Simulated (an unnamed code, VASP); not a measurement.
One calculation of SrTiO3, two programs

```
Sr Ti O
1.0
     3.93652    0.00000    0.00000
     0.00000    3.93652    0.00000
     0.00000    0.00000    3.93652
Sr Ti O
1 1 3
Cartesian
  0.0000 0.0000 0.0000
  1.9683 1.9683 1.9683
  1.9683 1.9683 0.0000
  0.0000 1.9683 1.9683
  1.9683 0.0000 1.9683
```

Alike in both runs: functional PBE; k mesh 8 × 8 × 8; occupations gaussian, width 0.02 eV; no spin polarisation.

The unnamed code relaxed the structure, and its values are those at the end. VASP's run is a single point on that final structure, the one shown.

|  | VASP | unnamed code |
| --- | --- | --- |
| version | VASP 6.6.1 | unnamed code |
| potentials or method | VASP PAW PBE potentials, release 64 (Sr_sv, Ti_sv, O) | scalar-relativistic, plane waves, PAW |
| plane-wave cutoff (eV) | 600 | 420 |
| valence electrons in the cell | 40 | 40 |

|  | VASP | unnamed code | unnamed code less VASP |
| --- | --- | --- | --- |
| gap on the k mesh at the Fermi level (eV) | 1.81 | 1.85 | +0.033 |
| least direct gap on the mesh (eV) | 2.18 | 2.20 | +0.017 |
| pressure (GPa) | 0.4 | 0.0 | -0.41 |

With one functional, cell and mesh, what is left measures potentials, basis and numerics.

How long it took:

- unnamed code: 9.6 s of wall time on 2 threads of an AMD EPYC 7R13 (Zen 3), started by `dft run input.yaml --threads 2 --pin off --max-ram 32768MiB --backend cpu --events-out ev --progress --plain --runs-dir out`.

Each time is that of a single run on a host shared with other jobs, which can slow it. The unnamed code's time covers its whole relaxation, of 6 steps. The unnamed code was a development build.
